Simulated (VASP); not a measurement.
Os, 1 atom in the cell. The structure is cubic, space group Pm-3m (No. 221). The conventional cell has a = 2.185 Å, b = 2.185 Å, c = 2.185 Å, α = 90.00°, β = 90.00°, γ = 90.00°. Os (site symmetry m-3m) has 6 Os at 2.19 Å within 2.9 Å. This isn't the form of Os at room conditions, which is hcp.

```yaml
Program: VASP 6.6.1
Task: single point
Functional: PBEsol
Potentials_or_basis: VASP PAW PBE potentials, release 64 (Os)
Cutoff: 600 eV
k_mesh: 17 × 17 × 17
Occupations: fermi-dirac, width 0.1 eV
Spin: no spin polarisation
Dipole_correction: no
Further_INCAR_settings: ALGO = Normal; EDIFF = 1e-06; NBANDS = 10
```

Potentials or basis: VASP PAW PBE potentials, release 64 (Os).

Command:

```console
$ cat potpaw_PBE.64/Os/POTCAR > POTCAR
$ mpirun -np 1 vasp_std > vasp.out
```

Hardware: 1 thread of Intel Xeon 8481C, on a shared host.

Problem. How long does it take, and how much memory?

Solution. Wall time 12 s on 1 thread of Intel Xeon 8481C (shared host), peak memory 0.14 GiB. Counts: scf iterations 11, k points 165.
